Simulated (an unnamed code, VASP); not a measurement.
ZnSb: VASP beside the unnamed code

File INCAR:

```
SYSTEM = ZnSb
ALGO = Normal
EDIFF = 1E-6
ENCUT = 500
GGA = CA
GGA_COMPAT = .FALSE.
ISIF = 2
ISMEAR = -5
LASPH = .TRUE.
LCHARG = .TRUE.
LELF = .TRUE.
LREAL = .FALSE.
LVHAR = .TRUE.
LWAVE = .FALSE.
NBANDS = 16
NELM = 120
PREC = Accurate
SIGMA = 0.1
```

KPOINTS

```
k-points
0
G
  5 5 5
  0 0 0
```

POSCAR

```
ZnSb
1.0
    3.5759530000      0.0000000000      0.0000000000
    0.0000000000      3.5759530000      0.0000000000
    0.0000000000      0.0000000000      3.5759530000
Zn Sb
1 1
Direct
    0.5000000000      0.5000000000      0.5000000000
    0.0000000000      0.0000000000      0.0000000000
```

Input for the unnamed code:

```yaml
crystal:
  lattice:
    - [3.575953, 0.0, 0.0]
    - [0.0, 3.575953, 0.0]
    - [0.0, 0.0, 3.575953]
  atoms:
    - { symbol: Zn, position: [0.5, 0.5, 0.5] }
    - { symbol: Sb, position: [0.0, 0.0, 0.0] }
  symmetry: { tolerance: 0.0003 }
kpoints:
  mp_grid: { grid: [5, 5, 5], shift: [0, 0, 0] }
magnetization:
  spin_polarized: false
scf:
  occupations: { method: tetrahedron }
hamiltonian:
  pseudopotentials: { kind: paw }
  xc: lda
basis:
  ecutwfc: 420
output:
  forces: true
  stress: true
  eigenvalues: true
  write_density: true
  write_potential: true
  elf: true
  volumetric_format: npy
```

Alike in both runs: task single point; functional LDA; k mesh 5 × 5 × 5; occupations tetrahedron; no spin polarisation.

|  | VASP | unnamed code |
| --- | --- | --- |
| version | VASP 6.6.1 | unnamed code |
| potentials or method | VASP PAW LDA potentials, release 64 (Zn, Sb), cutoff 500 eV | PAW plane waves |
| valence electrons in the cell | 17 | 27 |

|  | VASP | unnamed code | unnamed code less VASP |
| --- | --- | --- | --- |
| gap on the k mesh at the Fermi level (eV) | none | none | - |
| pressure (GPa) | -6.7 | -6.8 | -0.09 |

LDA's correlation is that of Perdew and Zunger in VASP and of Perdew and Wang (1992) in the unnamed code. A gap of «none» marks a metal or a gap that the smearing closes. VASP's potentials hold 17 valence electrons a cell and the unnamed code's 27, so a difference there can come from the potentials and not from the codes. The unnamed code's warnings: band table not solved further, tetrahedron derivatives may miss energy slope.

Spin-orbit coupling is off throughout.
